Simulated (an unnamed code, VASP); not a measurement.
# Two plane-wave programs on Ti3C2

```xyz
10
Lattice="-3.0421 0.0000 0.0000 -1.5210 -2.6345 0.0000 0.0000 0.0000 19.4846" Properties=species:S:1:pos:R:3 pbc="T T T"
Ti   -1.5210   -0.8782    8.8978
Ti   -3.0421   -1.7564    1.4054
Ti   -3.0421   -1.7564   13.5792
Ti   -1.5210   -0.8782    6.0869
Ti    0.0000    0.0000   11.2385
Ti    0.0000    0.0000    3.7462
C    -3.0421   -1.7564    9.9555
C    -1.5210   -0.8782    2.4632
C    -3.0421   -1.7564    5.0291
C    -1.5210   -0.8782   12.5215
```

Alike in both runs: task single point; functional PBEsol; k mesh 15 × 15 × 3; occupations gaussian, width 0.15 eV; no spin polarisation.

```csv
,VASP,unnamed code
version,VASP 6.6.1,unnamed code
potentials or method,"VASP PAW PBE potentials, release 64 (Ti_sv, C)","scalar-relativistic, plane waves, PAW"
plane-wave cutoff (eV),520,420
valence electrons in the cell,88,88
```

|  | VASP | unnamed code | unnamed code less VASP |
| --- | --- | --- | --- |
| gap on the k mesh at the Fermi level (eV) | none | none | - |
| rms of the force components (eV/Å) | 0.136 | 0.140 | +0.0039 |

VASP's potentials were made for PBE, not for PBEsol. Atom by atom the forces differ by 0.007 eV/Å (rms over components). A gap of «none» marks a metal or a gap that the smearing closes.

Cost of the runs:

- unnamed code: 30 s of wall time on 2 threads of an AMD EPYC 7R43 (Zen 3), started by `dft run input.yaml --threads 2 --pin off --max-ram 5120MiB --backend cpu --events-out ev --progress --plain --runs-dir out`.

Each run was timed once on a shared host, so it is rough. A time includes anything else that the run computed. The unnamed code was a development build. These times show the scale of the cost.
